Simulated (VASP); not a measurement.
TePd: single point with PBEsol

The system is TePd.

```
CELL_PARAMETERS angstrom
0.00000 3.01124 3.01124
3.01124 0.00000 3.01124
3.01124 3.01124 0.00000
ATOMIC_POSITIONS crystal
Pd 0.00000 0.00000 0.00000
Te 0.25000 0.25000 0.25000
```

- Program: VASP 6.6.1
- Task: single point
- Functional: PBEsol
- Potentials or basis: VASP PAW PBE potentials, release 64 (Pd, Te)
- Cutoff: 400 eV
- k mesh: 10 × 10 × 10
- Occupations: fermi-dirac, width 0.1 eV
- Spin: no spin polarisation
- Dipole correction: no
- k mesh for the DOS: 15 × 15 × 15
- Occupations for the DOS: tetrahedron
- Further INCAR settings: ALGO = Normal; EDIFF = 1e-06

```json
{"Valence electrons inside the program's atomic spheres": "Pd 9.49; Te 3.33"}
```

Levels at points of the mesh, in eV from the Fermi level:
```
           k point  band 5  band 6  band 7  band 8  band 9  band 10  band 11  band 12
(0.00, 0.00, 0.00)   -2.65   -2.65    2.21    2.21    2.21     2.78     6.09     6.09
```

Run time: 24 s on 1 thread of Intel Xeon 8481C, with other jobs on the host, peak memory 0.2 GiB.

Caveat: spin-orbit coupling is left out, which moves the levels of the heavy elements.
